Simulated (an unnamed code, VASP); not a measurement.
## TaSi2 in VASP and in the unnamed code

```
Si Ta
1.0
    -1.62800    1.62800    3.95663
     1.62800   -1.62800    3.95663
     1.62800    1.62800   -3.95663
Si Ta
2 1
Direct
  0.33482 0.33482 0.00000
  0.66518 0.66518 0.00000
  0.00000 0.00000 0.00000
```

Alike in both runs: task relaxation of cell and atoms; functional r2SCAN; k mesh 8 × 8 × 8; occupations gaussian, width 0.1 eV; no spin polarisation.

|  | VASP | unnamed code |
| --- | --- | --- |
| version | VASP 6.6.1 | unnamed code |
| potentials or method | VASP PAW PBE potentials, release 64 (Si, Ta_pv) | scalar-relativistic, plane waves, PAW |
| plane-wave cutoff (eV) | 600 | 500 |
| valence electrons in the cell | 19 | 21 |

The unnamed code gave:

- gap on the k mesh at the Fermi level, each at its own relaxed structure (eV): none
- relaxed volume (Å³/atom): 14.49
- relaxed length of the cell vector where the two differ most in proportion (Å): 4.685

**Question.** Which values does VASP return?

**Answer.** gap on the k mesh at the Fermi level, each at its own relaxed structure (eV): none; relaxed volume (Å³/atom): 14.52; relaxed length of the cell vector where the two differ most in proportion (Å): 4.688.

VASP's potentials were made for PBE, not for r2SCAN. A gap of «none» marks a metal or a gap that the smearing closes. VASP's potentials hold 19 valence electrons a cell and the unnamed code's 21, so a difference there can come from the potentials and not from the codes.

Neither program's run includes spin-orbit coupling.

Run times:

|  | VASP | unnamed code |
| --- | --- | --- |
| wall time | not given | 31 s |
| run on | 1 core | 1 thread |
| processor | Intel Xeon 8259CL | Intel Xeon at 2.7 GHz |
| launch command | `mpirun -np 1 vasp_std > vasp.out` | `dft run input.yaml --threads 1 --pin off --max-ram 2560MiB --backend cpu --events-out ev --progress --plain --runs-dir out` |

Each run was timed once on a host shared with other jobs, which can slow it. The unnamed code's time covers its whole relaxation, of 5 steps. The unnamed code was a development build. These times show the scale of the cost.
